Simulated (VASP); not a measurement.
Wanted: the native input for a VASP 6.6.1 run.

```
Task                   : single point
Functional             : r2SCAN
Potentials or basis    : VASP PAW PBE potentials, release 64 (Cd)
Cutoff                 : 550 eV
k mesh                 : 10 × 10 × 5
Occupations            : fermi-dirac, width 0.05 eV
Spin                   : no spin polarisation
Dipole correction      : no
Further INCAR settings : ALGO = Normal; EDIFF = 1e-06; NBANDS = 19
```

Cd:

```xyz
2
Lattice="2.8970 0.0000 0.0000 -1.4485 2.5089 0.0000 0.0000 0.0000 5.2455" Properties=species:S:1:pos:R:3 pbc="T T T"
Cd    0.0000    1.6726    1.3114
Cd    1.4485    0.8363    3.9342
```

One way to write it, as run:

POSCAR

```
Cd
1.0
    2.8969984084      0.0000000000      0.0000000000
   -1.4484992042      2.5088742164      0.0000000000
    0.0000000000      0.0000000000      5.2455494885
Cd
2
Direct
    0.3333333333      0.6666666667      0.2500000000
    0.6666666667      0.3333333333      0.7500000000
```

INCAR.step1

```
  PREC = Accurate
  ENCUT = 550
  ISMEAR = -1
  SIGMA = 0.05
  LREAL = False
  LASPH = True
  NELM = 120
  NBANDS = 19
  GGA = PE
  ALGO = Normal
  EDIFF = 1E-5
  LWAVE = True
  LCHARG = False
  GGA_COMPAT = False
```

INCAR.step2

```
  PREC = Accurate
  ENCUT = 550
  EDIFF = 1E-6
  ISMEAR = -1
  SIGMA = 0.05
  LREAL = False
  LASPH = True
  NELM = 120
  ALGO = Normal
  ISIF = 2
  LWAVE = False
  LCHARG = False
  METAGGA = R2SCAN
  LMIXTAU = True
  NBANDS = 19
  ISTART = 1
  GGA_COMPAT = False
```

KPOINTS

```
regular mesh
0
Gamma
  10 10 5
```

Potentials or basis: VASP PAW PBE potentials, release 64 (Cd).

Run with:

```console
$ cat potpaw_PBE.64/Cd/POTCAR > POTCAR
$ cp INCAR.step1 INCAR
$ mpirun -np 1 vasp_std > vasp.out
$ cp INCAR.step2 INCAR
$ mpirun -np 1 vasp_std > vasp.out
```

Results of the run:

| Property | Result |
| --- | --- |
| Pressure | 10.6 GPa |
| Band gap on the k mesh | zero (bands 12 and 13 overlap by 3.72 eV) |

Caveat: the cell stands under pressure; the PAW data sets were made with another functional, which shifts forces and pressure a little.

It used 110 s of CPU time on 1 thread of Intel Xeon 8481C (shared host).
